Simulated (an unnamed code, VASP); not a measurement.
# One calculation of CaTeI3, two programs

```
Ca Te I
1.0
     5.55665    0.00000    0.00000
    -2.77832    4.81220    0.00000
     0.00000    0.00000    7.50035
Ca Te I
1 1 3
Cartesian
  0.0000 0.0000 1.0150
  0.0000 0.0000 5.9102
  0.0000 0.0000 3.2413
  0.0000 3.2081 1.5242
  2.7783 1.6041 1.5242
```

Alike in both runs: task relaxation of cell and atoms; functional PBE; k mesh 6 × 6 × 2; occupations gaussian, width 0.1 eV; no spin polarisation.

|  | VASP | unnamed code |
| --- | --- | --- |
| version | VASP 6.6.1 | unnamed code |
| potentials or method | VASP PAW PBE potentials, release 64 (Ca_sv, Te, I), cutoff 600 eV | scalar-relativistic, plane waves, PAW |
| valence electrons in the cell | 37 | 77 |

|  | VASP | unnamed code | unnamed code less VASP |
| --- | --- | --- | --- |
| gap on the k mesh at the Fermi level, each at its own relaxed structure (eV) | none | none | - |
| relaxed volume (Å³/atom) | 55.15 | 54.96 | -0.195 |
| relaxed cell length with the largest relative difference (Å) | 9.228 | 9.191 | -0.0361 |

A gap of «none» marks a metal or a gap that the smearing closes. VASP's potentials hold 37 valence electrons a cell and the unnamed code's 77, so a difference there can come from the potentials and not from the codes.

The k mesh is coarse, so the values compare programs but aren't converged. Spin-orbit coupling is off throughout. Noted on VASP's run: the volume moved by over 15 %.

Cost of the runs:

- unnamed code: 188 s of wall time on 1 thread of an Arm Neoverse V1, started by `dft run input.yaml --threads 1 --pin off --max-ram 2560MiB --backend cpu --events-out ev --progress --plain --runs-dir out`.

Each time is that of a single run on a shared host, so it is rough. The unnamed code's time covers its whole relaxation, of 12 steps. The unnamed code was a development build. These times show the scale of the cost.
